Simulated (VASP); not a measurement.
# Te2Pt: single point with PBE+D3(BJ)

Te2Pt, a slab with vacuum:

```
Te Pt
1.0
     3.97349    0.00000    0.00000
    -1.98675    3.44115    0.00000
     0.00000    0.00000   23.13347
Te Pt
4 2
Direct
  0.66667 0.33333 0.19452
  0.33333 0.66667 0.31628
  0.50000 0.33333 0.48184
  0.16667 0.66667 0.60360
  0.00000 0.00000 0.25540
  0.83333 0.00000 0.54272
```

| Property | Result |
| --- | --- |
| Program | VASP 6.6.1 |
| Task | single point |
| Functional | PBE |
| Dispersion | D3(BJ) |
| Potentials or basis | VASP PAW PBE potentials, release 64 (Te, Pt) |
| Cutoff | 400 eV |
| k mesh | 9 × 9 × 1 |
| Occupations | gaussian, width 0.05 eV |
| Spin | no spin polarisation |

The largest force is 0.080 eV/Å, the band gap on the k mesh is 0.48 eV, indirect (least direct gap 0.71 eV) and the dispersion energy per atom is -0.395 eV.

Forces in eV/Å, atoms in the order of the input:
```
Te  -0.010  0.007  0.016
Te  -0.013  0.008  0.066
Te   0.013 -0.008 -0.066
Te   0.010 -0.007 -0.016
Pt   0.013 -0.005  0.079
Pt  -0.013  0.005 -0.079
```

Levels at points of the mesh, in eV from the valence-band top:
| k point | band 18 | band 19 | band 20 | band 21 | band 22 | band 23 | band 24 | band 25 | band 26 | band 27 |
| --- | --- | --- | --- | --- | --- | --- | --- | --- | --- | --- |
| (0.00, 0.00, 0.00) | -0.32 | -0.09 | -0.06 | -0.05 | -0.02 | 2.24 | 2.29 | 2.29 | 2.34 | 3.75 |

Wall time 10 min on 1 thread of Intel Xeon 6975P-C (shared host), peak memory 0.51 GiB.

Caveat: spin-orbit coupling is left out, which moves the levels of the heavy elements.
